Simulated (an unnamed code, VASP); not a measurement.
Two plane-wave programs on CuI

```
Cu I
1.0
     0.00000    3.03955    3.03955
     3.03955    0.00000    3.03955
     3.03955    3.03955    0.00000
Cu I
1 1
Direct
  0.25000 0.25000 0.25000
  0.00000 0.00000 0.00000
```

Alike in both runs: functional PBE; k mesh 8 × 8 × 8; occupations gaussian, width 0.02 eV; no spin polarisation.

The unnamed code relaxed the structure, and its values are those at the end. VASP's run is a single point on that final structure, the one shown.

|  | VASP | unnamed code |
| --- | --- | --- |
| version | VASP 6.6.1 | unnamed code |
| potentials or method | VASP PAW PBE potentials, release 64 (Cu, I) | scalar-relativistic, plane waves, PAW |
| plane-wave cutoff (eV) | 600 | 420 |
| valence electrons in the cell | 18 | 36 |

|  | VASP | unnamed code | unnamed code less VASP |
| --- | --- | --- | --- |
| gap on the k mesh at the Fermi level (eV) | 1.12 | 1.10 | -0.022 |
| least direct gap on the mesh (eV) | 1.12 | 1.10 | -0.022 |
| pressure (GPa) | 0.0 | 0.0 | +0.02 |

VASP's potentials hold 18 valence electrons a cell and the unnamed code's 36, so a difference there can come from the potentials and not from the codes.

Spin-orbit coupling is off throughout.

Run times:

|  | unnamed code | VASP |
| --- | --- | --- |
| wall time | 31 s | not given |
| run on | 1 thread | 1 core |
| processor | Intel Xeon at 2.7 GHz | Intel Xeon Platinum 8375C (Ice Lake) |
| launch command | `dft run input.yaml --threads 1 --pin off --max-ram 3072MiB --backend cpu --events-out ev --progress --plain --runs-dir out` | `mpirun -np 1 vasp_std > vasp.out` |

Each run was timed once on a host shared with other jobs, which can slow it. The unnamed code's time covers its whole relaxation, of 4 steps. The unnamed code was a development build. These times show the scale of the cost.
